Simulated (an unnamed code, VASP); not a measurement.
## Two plane-wave programs on Zr2N

Contents of INCAR:

```
ALGO = Fast
EDIFF = 1E-6
ENCUT = 520
GGA = PS
ISIF = 2
ISMEAR = 0
LASPH = True
LCHARG = False
LREAL = False
LWAVE = False
NBANDS = 38
NELM = 60
PREC = Accurate
SIGMA = 0.1
```

Contents of KPOINTS:

```
k-points
0
Gamma
  6 6 8
```

The input POSCAR:

```
Zr2N
1.0
    5.4116920015      0.0641810053     -0.0105989888
    0.0641810053      5.3685145407      0.0170933839
   -0.0064768525      0.0104454613      3.3323188630
Zr N
4 2
Direct
    0.3053222183      0.2989288023      0.0078890123
    0.7103364472      0.6874281378     -0.0024307968
    0.8029136314      0.2149180654      0.5113314201
    0.2067698786      0.7950469328      0.4891571630
    0.0011679288      0.0049348488     -0.0003489199
    0.5006021249      0.5102645533      0.5057727432
```

Input for the unnamed code:

```yaml
crystal:
  lattice:
    - [5.4116920015, 0.0641810053, -0.0105989888]
    - [0.0641810053, 5.3685145407, 0.0170933839]
    - [-0.0064768525, 0.0104454613, 3.332318863]
  atoms:
    - { symbol: Zr, position: [0.3053222183, 0.2989288023, 0.0078890123] }
    - { symbol: Zr, position: [0.7103364472, 0.6874281378, -0.0024307968] }
    - { symbol: Zr, position: [0.8029136314, 0.2149180654, 0.5113314201] }
    - { symbol: Zr, position: [0.2067698786, 0.7950469328, 0.489157163] }
    - { symbol: "N", position: [0.0011679288, 0.0049348488, -0.0003489199] }
    - { symbol: "N", position: [0.5006021249, 0.5102645533, 0.5057727432] }
basis:
  ecutwfc: 600
kpoints:
  mp_grid: { grid: [6, 6, 8] }
hamiltonian:
  xc: pbesol
scf:
  occupations: { method: gaussian, width: 0.1 }
output:
  forces: true
  stress: true
  eigenvalues: true
```

Change from the starting cell: ecut displaced: 600 eV.

Alike in both runs: task single point; functional PBEsol; k mesh 6 × 6 × 8; occupations gaussian, width 0.1 eV; no spin polarisation.

```csv
,VASP,unnamed code
version,VASP 6.6.1,unnamed code
potentials or method,"VASP PAW PBE potentials, release 64 (Zr_sv, N), cutoff 520 eV","scalar-relativistic, plane waves, PAW"
valence electrons in the cell,58,58
```

VASP gave:

| Property | Result |
| --- | --- |
| gap on the k mesh at the Fermi level (eV) | none |
| pressure (GPa) | -3.5 |
| traceless stress, the component that is largest in VASP (GPa) | -3.36 |
| rms of the force components (eV/Å) | 0.507 |

Problem. What did the unnamed code give for the same quantities?

Solution. gap on the k mesh at the Fermi level (eV): none; pressure (GPa): -3.8; traceless stress, the component that is largest in VASP (GPa): -3.35; rms of the force components (eV/Å): 0.509.

VASP's potentials were made for PBE, not for PBEsol. Atom by atom the forces differ by 0.011 eV/Å (rms over components). A gap of «none» marks a metal or a gap that the smearing closes.

Run times:

|  | unnamed code | VASP |
| --- | --- | --- |
| wall time | 161 s | not given |
| run on | 1 thread | 1 core |
| processor | Intel Xeon at 2.5 GHz (Skylake/Cascade Lake) | virtual AMD Turin |
| launch command | `dft run input.yaml --threads 1 --pin off --max-ram 2560MiB --backend cpu --events-out ev --progress --plain --runs-dir out` | `mpirun -np 1 vasp_std > vasp.out` |

Each time is that of a single run on a shared host, so it is rough. A time includes anything else that the run computed. The unnamed code was a development build.
